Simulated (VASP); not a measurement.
A run of VASP 6.6.1 is set up as follows.

File POSCAR:

```
MgO
1.0
    0.0000000000      2.1433974749      2.1433974749
    2.1433974749      0.0000000000      2.1433974749
    2.1433974749      2.1433974749      0.0000000000
Mg O
1 1
Direct
    0.0000000000      0.0000000000      0.0000000000
    0.5000000000      0.5000000000      0.5000000000
```

File INCAR.step1:

```
PREC     = Accurate       # precision mode
ENCUT    = 660            # plane-wave cutoff, eV
ISMEAR   = 0              # smearing method
SIGMA    = 0.01           # smearing width, eV
LREAL    = F              # projectors in reciprocal space
LASPH    = T              # aspherical terms in the spheres
NELM     = 120            # most SCF steps
NBANDS   = 11             # bands
GGA      = PE             # functional
ALGO     = Normal         # electronic algorithm
EDIFF    = 1E-5           # SCF threshold, eV
LWAVE    = T              # write WAVECAR
LCHARG   = F              # write CHGCAR
GGA_COMPAT= F
```

File INCAR.step2:

```
PREC     = Accurate       # precision mode
ENCUT    = 660            # plane-wave cutoff, eV
EDIFF    = 1E-6           # SCF threshold, eV
ISMEAR   = 0              # smearing method
SIGMA    = 0.01           # smearing width, eV
LREAL    = F              # projectors in reciprocal space
LASPH    = T              # aspherical terms in the spheres
NELM     = 120            # most SCF steps
ALGO     = Normal         # electronic algorithm
ISIF     = 2              # what is computed and relaxed
LWAVE    = F              # write WAVECAR
LCHARG   = F              # write CHGCAR
METAGGA  = R2SCAN         # meta-GGA
LMIXTAU  = T            
NBANDS   = 11             # bands
ISTART   = 1            
GGA_COMPAT= F
```

File KPOINTS:

```
regular mesh
0
Gamma
  8 8 8
```

Potentials or basis: VASP PAW PBE potentials, release 64 (Mg, O).

The run is started by

```bash
$ cat potpaw_PBE.64/Mg/POTCAR potpaw_PBE.64/O/POTCAR > POTCAR
$ cp INCAR.step1 INCAR
$ mpirun -np 1 vasp_std > vasp.out
$ cp INCAR.step2 INCAR
$ mpirun -np 1 vasp_std > vasp.out
```

Estimate the band gap on the k mesh.

5.09 eV.

Estimate the pressure.

-10.0 GPa.

Caveat: the cell stands under tension; the PAW data sets were made with another functional, which shifts forces and pressure a little. r2SCAN opens gaps a little over a GGA but as a rule still falls short of measured ones.

Time and hardware: the r2SCAN single point behind this (2 atoms in its input) took 30 s of wall time on one MPI rank of Intel Xeon Platinum 8488C (Sapphire Rapids). The host was shared with other jobs, which can slow a run.
